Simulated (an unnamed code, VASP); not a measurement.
**Two plane-wave programs on TePb**

```xyz
2
Lattice="0.0000 3.2678 3.2678 3.2678 0.0000 3.2678 3.2678 3.2678 0.0000" Properties=species:S:1:pos:R:3 pbc="T T T"
Pb    0.0000    0.0000    0.0000
Te    3.2678    3.2678    3.2678
```

Alike in both runs: task single point; functional PBE; k mesh 6 × 6 × 6; no spin polarisation.

|  | VASP | unnamed code |
| --- | --- | --- |
| version | VASP 6.6.1 | unnamed code |
| potentials or method | VASP PAW PBE potentials, release 64 (Pb_d, Te) | plane waves |
| plane-wave cutoff (eV) | 500 | 420 |
| occupations | methfessel-paxton of order 1, width 0.001 eV | cold, width 0.001 eV |
| valence electrons in the cell | 20 | 30 |

```tsv
	VASP	unnamed code	unnamed code less VASP
gap on the k mesh at the Fermi level (eV)	0.80	0.80	-0.004
pressure (GPa)	0.6	0.6	+0.06
```

VASP's potentials hold 20 valence electrons a cell and the unnamed code's 30, so a difference there can come from the potentials and not from the codes.

Neither program's run includes spin-orbit coupling.

Run times:

- unnamed code: 0.95 s of wall time on 4 threads of an Arm Neoverse N1, started by `dft run input.yaml --threads 4 --pin off --max-ram 3686MiB --backend cpu --events-out ev --progress --plain --runs-dir out`.

Each run was timed once on a host shared with other jobs, which can slow it. A run may also have computed things that aren't shown. The unnamed code was a development build.
